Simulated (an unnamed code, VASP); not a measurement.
## Ga: VASP beside the unnamed code

```
Ga
1.0
     2.21602   -3.79899    0.00000
     2.21602    3.79899    0.00000
     0.00000    0.00000    4.55550
Ga
4
Cartesian
  2.2160 -1.1830 1.8924
  2.2160 -2.6160 4.1701
  2.2160 1.1830 2.6631
  2.2160 2.6160 0.3854
```

Alike in both runs: task single point; functional PBE; dispersion D3(BJ); k mesh 6 × 6 × 4; occupations gaussian, width 0.1 eV; no spin polarisation.

|  | VASP | unnamed code |
| --- | --- | --- |
| version | VASP 6.6.1 | unnamed code |
| potentials or method | VASP PAW PBE potentials, release 64 (Ga_d) | scalar-relativistic, plane waves, PAW |
| plane-wave cutoff (eV) | 520 | 420 |
| valence electrons in the cell | 52 | 52 |

The unnamed code gave:

| Property | Result |
| --- | --- |
| gap on the k mesh at the Fermi level (eV) | none |
| pressure (GPa) | 0.5 |
| traceless stress, the component that is largest in VASP (GPa) | 0.71 |
| rms of the force components (eV/Å) | 0.002 |

Question: What did VASP give for the same quantities?

Answer: gap on the k mesh at the Fermi level (eV): none; pressure (GPa): 0.6; traceless stress, the component that is largest in VASP (GPa): 0.71; rms of the force components (eV/Å): 0.004.

Atom by atom the forces differ by 0.002 eV/Å (rms over components). A gap of «none» marks a metal or a gap that the smearing closes.

Time and hardware:

|  | VASP | unnamed code |
| --- | --- | --- |
| wall time | not given | 2.7 s |
| run on | 1 core | 2 threads |
| processor | Intel Xeon Platinum 8488C (Sapphire Rapids) | Intel Xeon 6975P-C (Granite Rapids) |
| launch command | `mpirun -np 1 vasp_std > vasp.out` | `dft run input.yaml --threads 2 --pin off --max-ram 5120MiB --backend cpu --events-out ev --progress --plain --runs-dir out` |

Each run was timed once on a host shared with other jobs, which can slow it. A run may also have computed things that aren't shown. The unnamed code was a development build. These times show the scale of the cost.
